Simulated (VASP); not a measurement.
Set up this calculation in VASP 6.6.1, as the native input.

```yaml
Task: relaxation of cell and atoms
Functional: PBE
Potentials_or_basis: VASP PAW PBE potentials, release 64 (C)
Cutoff: 600 eV
k_mesh: 9 × 9 × 9
Occupations: gaussian, width 0.01 eV
Spin: no spin polarisation
Target_pressure: 5 GPa
Dipole_correction: no
Further_INCAR_settings: ALGO = Normal; EDIFF = 1e-07; IBRION = 2; EDIFFG = -0.03; NSW = 100; ISIF = 3
```

The structure of C lies in POSCAR:

```
C
1.0
    0.0000000000      1.7833700000      1.7833700000
    1.7833700000      0.0000000000      1.7833700000
    1.7833700000      1.7833700000      0.0000000000
C
2
Direct
    0.5000000000      0.5000000000      0.5000000000
    0.7500000000      0.7500000000      0.7500000000
```

These files were run (other wordings do the same):

INCAR

```
SYSTEM = C
ALGO = Normal
EDIFF = 1E-7
EDIFFG = -0.03
ENCUT = 600
GGA = PE
GGA_COMPAT = .False.
IBRION = 2
ISIF = 3
ISMEAR = 0
LASPH = .True.
LCHARG = .False.
LREAL = .False.
LWAVE = .False.
NELM = 120
NELMIN = 4
NSW = 100
PREC = Accurate
PSTRESS = 50.0
SIGMA = 0.01
```

KPOINTS

```
k-points
0
Gamma
  9 9 9
  0 0 0
```

Potentials or basis: VASP PAW PBE potentials, release 64 (C).

Run with:

```console
$ cat potpaw_PBE.64/C/POTCAR > POTCAR
$ mpirun -np 1 vasp_std > vasp.out
```

It gave:

- Relaxed volume: 5.63 Å³/atom
- Relaxed cell: a = 2.516 Å, b = 2.516 Å, c = 2.516 Å, α = 60.00°, β = 60.00°, γ = 60.00°
- Space group after relaxing (to 0.1 Å): Fd-3m (No. 227)
- Energy change on relaxing (the run minimises the enthalpy): +0.9 meV/atom
- Ionic steps: 3
- Pressure after relaxing: 5.0 GPa
- Band gap on the k mesh: 4.17 eV (least direct gap 5.61 eV)

Caveat: the cell is relaxed towards a set pressure, so the run minimises the enthalpy, not the energy; an odd mesh through Γ misses points on the zone boundary, where band edges can lie.

It took 6.7 s on 1 thread of AMD EPYC 7R43 64-Core Processor (Zen 3), with other jobs on the host, peak memory 0.08 GiB.
